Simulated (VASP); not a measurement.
# KBr (Fm-3m) in VASP: a series of runs, part 2 of 2

VASP 6.6.1. The steps go on from the part before.

## Step 3: Relaxation of cell and atoms, HSE06

This run uses another cell than the first one, of 36.02 Å³/atom.

The input, POSCAR:

```
KBr
1.0
    0.0000000000      3.3024387198      3.3024387198
    3.3024387198      0.0000000000      3.3024387198
    3.3024387198      3.3024387198      0.0000000000
K Br
1 1
Direct
    0.0000000000      0.0000000000      0.0000000000
    0.5000000000      0.5000000000      0.5000000000
```

The input, INCAR.step1:

```
SYSTEM = KBr
PREC = Accurate
ENCUT = 600
EDIFF = 1E-5
ISMEAR = -1
SIGMA = 0.02
LREAL = .FALSE.
LASPH = .TRUE.
NELM = 60
ALGO = Normal
LWAVE = .TRUE.
LCHARG = .FALSE.
GGA = PE
NBANDS = 15
```

The input, INCAR.step2:

```
SYSTEM = KBr
PREC = Accurate
ENCUT = 600
EDIFF = 1E-6
ISMEAR = -1
SIGMA = 0.02
LREAL = .FALSE.
LASPH = .TRUE.
NELM = 60
ALGO = Normal
ISIF = 3
LWAVE = .FALSE.
LCHARG = .FALSE.
GGA = PE
LHFCALC = .TRUE.
HFSCREEN = 0.2079
PRECFOCK = Normal
IBRION = 2
NSW = 80
EDIFFG = -0.005
ISTART = 1
```

The input, KPOINTS:

```
regular mesh
0
G
  4 4 4
  0 0 0
```

Potentials or basis: VASP PAW PBE potentials, release 64 (K_sv, Br).

Command:

```console
$ cat potpaw_PBE.64/K_sv/POTCAR potpaw_PBE.64/Br/POTCAR > POTCAR
$ cp INCAR.step1 INCAR
$ mpirun -np 1 vasp_std > vasp.out
$ cp INCAR.step2 INCAR
$ mpirun -np 1 vasp_std > vasp.out
```

OUTCAR:

```text
SYSTEM = KBr
   PREC = Accurate
   ENCUT = 600
   EDIFF = 1E-6
   ISMEAR = -1
   LREAL = .FALSE.
   LASPH = .TRUE.
   NELM = 60
   ISIF = 3
   GGA = PE
   LHFCALC = .TRUE.
   HFSCREEN = 0.2079
   PRECFOCK = Normal
   IBRION = 2
   NSW = 80
   EDIFFG = -0.005
   ISTART = 1

 ion  position               nearest neighbor table
   1  0.000  0.000  0.000-
   2  0.500  0.500  0.500-

  LATTYP: Found a face centered cubic cell.
 ALAT       =     6.6048774396

  Lattice vectors:

 A1 = (   0.0000000000,   3.3024387198,   3.3024387198)
 A2 = (   3.3024387198,   0.0000000000,   3.3024387198)
 A3 = (   3.3024387198,   3.3024387198,   0.0000000000)

Analysis of symmetry for initial positions (statically):
=====================================================================
 Subroutine PRICEL returns:
 Original cell was already a primitive cell.

 Routine SETGRP: Setting up the symmetry group for a
 face centered cubic supercell.

 Subroutine GETGRP returns: Found 48 space group operations
 (whereof 48 operations were pure point group operations)
 out of a pool of 48 trial point group operations.

The static configuration has the point symmetry O_h .

Analysis of symmetry for dynamics (positions and initial velocities):
=====================================================================
 Subroutine PRICEL returns:
 Original cell was already a primitive cell.

 Routine SETGRP: Setting up the symmetry group for a
 face centered cubic supercell.

 Subroutine GETGRP returns: Found 48 space group operations
 (whereof 48 operations were pure point group operations)
 out of a pool of 48 trial point group operations.

The dynamic configuration has the point symmetry O_h .

 Subroutine INISYM returns: Found 48 space group operations
 (whereof 48 operations are pure point group operations),
 and found     1 'primitive' translations

----------------------------------------------------------------------------------------

                                     Primitive cell

  volume of cell :      72.0335

  direct lattice vectors                    reciprocal lattice vectors
     0.000000000  3.302438720  3.302438720    -0.151403264  0.151403264  0.151403264
     3.302438720  0.000000000  3.302438720     0.151403264 -0.151403264  0.151403264
     3.302438720  3.302438720  0.000000000     0.151403264  0.151403264 -0.151403264

  length of vectors
     4.670353626  4.670353626  4.670353626     0.262238145  0.262238145  0.262238145

  position of ions in fractional coordinates (direct lattice)
     0.000000000  0.000000000  0.000000000
     0.500000000  0.500000000  0.500000000

  ion indices of the primitive-cell ions
   primitive index   ion index
                 1           1
                 2           2

----------------------------------------------------------------------------------------

 KPOINTS: regular mesh

Automatic generation of k-mesh.
 Grid dimensions read from file:
 generate k-points for:    4    4    4

 Generating k-lattice:

  Cartesian coordinates                     Fractional coordinates (reciprocal lattice)
    -0.037850816  0.037850816  0.037850816     0.250000000  0.000000000  0.000000000
     0.037850816 -0.037850816  0.037850816     0.000000000  0.250000000  0.000000000
     0.037850816  0.037850816 -0.037850816     0.000000000  0.000000000  0.250000000

  Length of vectors
     0.065559536  0.065559536  0.065559536

  Shift w.r.t. Gamma in fractional coordinates (k-lattice)
     0.000000000  0.000000000  0.000000000

 Subroutine IBZKPT returns following result:
 ===========================================

 Found      8 irreducible k-points:

 Following reciprocal coordinates:
            Coordinates               Weight
  0.000000  0.000000  0.000000      1.000000
  0.250000  0.000000  0.000000      8.000000
  0.500000  0.000000  0.000000      4.000000
  0.250000  0.250000  0.000000      6.000000
  0.500000  0.250000  0.000000     24.000000
 -0.250000  0.250000  0.000000     12.000000
  0.500000  0.500000  0.000000      3.000000
 -0.250000  0.500000  0.250000      6.000000
   k-points           NKPTS =      8   k-points in BZ     NKDIM =     64   number of bands    NBANDS=     12
   number of dos      NEDOS =    301   number of ions     NIONS =      2
   total plane-waves  NPLWV =  64000
   dimension x,y,z NGX =    40 NGY =   40 NGZ =   40
   dimension x,y,z NGXF=    80 NGYF=   80 NGZF=   80
   ions per type =               1   1
   NGX,Y,Z   is equivalent  to a cutoff of  14.24, 14.24, 14.24 a.u.
   NGXF,Y,Z  is equivalent  to a cutoff of  28.48, 28.48, 28.48 a.u.
 SYSTEM =  KBr
   PREC   = accura    normal or accurate (medium, high low for compatibility)
   ISTART =      1    job   : 0-new  1-cont  2-samecut
   ICHARG =      0    charge: 1-file 2-atom 10-const
   ISPIN  =      1    spin polarized calculation?
   LNONCOLLINEAR =      F non collinear calculations
   LSORBIT =      F    spin-orbit coupling
   LASPH  =      T    aspherical Exc in radial PAW
   ENCUT  =  600.0 eV  44.10 Ry    6.64 a.u.   9.33  9.33  9.33*2*pi/ulx,y,z
   NELM   =     60;   NELMIN=  2; NELMDL=  0     # of ELM steps
   EDIFF  = 0.1E-05   stopping-criterion for ELM
   LREAL  =      F    real-space projection
   EDIFFG = -.5E-02   stopping-criterion for IOM
   NSW    =     80    number of steps for IOM
   IBRION =      2    ionic relax: 0-MD 1-quasi-New 2-CG
   NFREE  =      1    steps in history (QN), initial steepest desc. (CG)
   ISIF   =      3    stress and relaxation
   ISYM   =      3    0-nonsym 1-usesym 2-fastsym
   POTIM  = 0.5000    time-step for ionic-motion
   TEBEG  =    0.0;   TEEND  =   0.0 temperature during run
   PSTRESS=    0.0 pullay stress
   NELECT =      16.0000    total number of electrons
   NUPDOWN=      -1.0000    fix difference up-down
   EMIN   =  10.00;   EMAX   =-10.00  energy-range for DOS
   EFERMI =   0.00;   METHOD = LEGACY
   ISMEAR =    -1;   SIGMA  =   0.02  broadening in eV -4-tet -1-fermi 0-gaus
   EFERMI_NEDOS =   21; number of points for ismear=-14 and -15
   IALGO  =     38    algorithm
   IMIX   =      1    mixing-type and parameters
     AMIX     =   0.40;   BMIX     =  1.00
     AMIX_MAG =   1.60;   BMIX_MAG =  1.00
  volume/ion in A,a.u.               =      36.02       243.05
  Fermi-wavevector in a.u.,A,eV,Ry     =   0.991448  1.873566 13.374114  0.982970
  Thomas-Fermi vector in A             =   2.123190
   LORBIT       =      0    0 simple, 1 ext, 2 COOP (PROOUT), +10 PAW based schemes
   GGA     = PE    functional components
   LHFCALC =     T    Hartree Fock is set to
   PRECFOCK=normal    Normal, Fast or Accurate (Low or Medium for compatibility)
   ENCUT4O =  -1.0   cutoff for four orbital integrals eV
   NKREDX  =     1    reduce k-point grid by
   NKREDY  =     1    reduce k-point grid by
   NKREDZ  =     1    reduce k-point grid by
   AEXX    =    0.2500 exact exchange contribution
   HFSCREEN=    0.2079 screening length (either q_TF or 0.3 A-1)
   HFSCREENC=   0.2079 screening length for correlation (either q_TF or 0.3 A-1)
   ENCUTFOCK=  -1.0 apply spherical cutoff to Coloumb kernel
   IVDW    =     0    specifies the selected vdW correction
   LEPSILON=     F    determine dielectric tensor
   LRPA    =     F    only Hartree local field effects (RPA)
 conjugate gradient relaxation of ions
 non-spin polarized calculation
  energy-cutoff  :      600.00
  volume of cell :       72.03
 maximum number of plane-waves:      2450
 NGX is ok and might be reduce to    40
  NGX = 28; NGY = 28; NGZ = 28

--------------------------------------- Ionic step        1  -------------------------------------------

 number of electron      16.0000000 magnetization

 Free energy of the ion-electron system (eV)
  ---------------------------------------------------
  ext. energy  EPLUGINS =         0.00000000
  ---------------------------------------------------
  free energy    TOTEN  =        -7.17011280 eV

  energy without entropy =       -7.17011280  energy(sigma->0) =       -7.17011280

------------------------ aborting loop because EDIFF is reached ----------------------------------------

  FORCE on cell =-STRESS in cart. coord.  units (eV):
  Direction    XX          YY          ZZ          XY          YZ          ZX
  --------------------------------------------------------------------------------------
  -------------------------------------------------------------------------------------
  Total        0.2073254      0.2073254      0.2073254      0.0000000     -0.0000000      0.0000000
  in kB        4.6113568      4.6113568      4.6113568      0.0000000     -0.0000000      0.0000000
  external PRESSURE =       4.6113568 kB  Pullay stress =       0.0000000 kB
[... 93 lines left out ...]
  energy  without entropy=       -7.1730776864  energy(sigma->0) =       -7.17307769

--------------------------------------- Ionic step        4  -------------------------------------------

 number of electron      15.9999999 magnetization

 Free energy of the ion-electron system (eV)
  ---------------------------------------------------
  ext. energy  EPLUGINS =         0.00000000
  ---------------------------------------------------
  free energy    TOTEN  =        -7.17311141 eV

  energy without entropy =       -7.17311141  energy(sigma->0) =       -7.17311141

 E-fermi :  -2.2489     XC(G=0):  -6.0803

 val. band max:       -2.7327802508   @ k =   0.0000   0.0000   0.0000
 cond. band min:       2.7755520426   @ k =   0.0000   0.0000   0.0000
 fundamental gap:      5.5083322934
 Fermi energy:        -2.2488929036

 k-point     1 :       0.0000    0.0000    0.0000
  band No.  band energies     occupation
      1     -32.7717      2.00000
      2     -16.0155      2.00000
      3     -14.8936      2.00000
      4     -14.8936      2.00000
      5     -14.8936      2.00000
      6      -2.7328      2.00000
      7      -2.7328      2.00000
      8      -2.7328      2.00000
      9       2.7756      0.00000
     10       6.2205      0.00000
     11       6.2205      0.00000
     12       6.2205      0.00000
[... 132 lines left out ...]
  FREE ENERGIE OF THE ION-ELECTRON SYSTEM (eV)
  ---------------------------------------------------
  free  energy   TOTEN  =        -7.1731114071 eV

  energy  without entropy=       -7.1731114071  energy(sigma->0) =       -7.17311141

 reached required accuracy - stopping structural energy minimisation
```

Run time: 24 min. Hardware: 1 thread of Intel Xeon Platinum 8488C (Sapphire Rapids), shared host; peak memory 0.36 GiB.

Results:

| Property | Result |
| --- | --- |
| Free energy | -7.1731 eV |
| Relaxed volume | 37.11 Å³/atom |
| Relaxed cell | a = 4.717 Å, b = 4.717 Å, c = 4.717 Å, α = 60.00°, β = 60.00°, γ = 60.00° |
| Space group after relaxing (to 0.1 Å) | Fm-3m (No. 225) |
| Energy gained by relaxing | 1.5 meV/atom |
| Ionic steps | 4 |
| Pressure after relaxing | 0.0 GPa |
| Band gap on the k mesh | 5.51 eV |

The path:
```
step  energy change (eV)  largest force (eV/Å)  pressure (GPa)  volume (Å³)
   1              0.0000                0.0000            0.46        72.03
   2             -0.0023                0.0000            0.22        73.12
   3             -0.0030                0.0000           -0.05        74.44
   4             -0.0030                0.0000            0.00        74.21
```

Final structure:
```cif
data_structure
_symmetry_space_group_name_H-M 'P 1'
_symmetry_Int_Tables_number 1
_cell_length_a 4.7170
_cell_length_b 4.7170
_cell_length_c 4.7170
_cell_angle_alpha 60.000
_cell_angle_beta 60.000
_cell_angle_gamma 60.000
_cell_volume 74.21
loop_
_atom_site_label
_atom_site_type_symbol
_atom_site_fract_x
_atom_site_fract_y
_atom_site_fract_z
_atom_site_occupancy
K1 K 0.00000 0.00000 0.00000 1
Br1 Br 0.50000 0.50000 0.50000 1
```

Caveat: the PAW data sets were made with another functional, which shifts forces and pressure a little. Zero-point motion and thermal expansion aren't in these numbers.
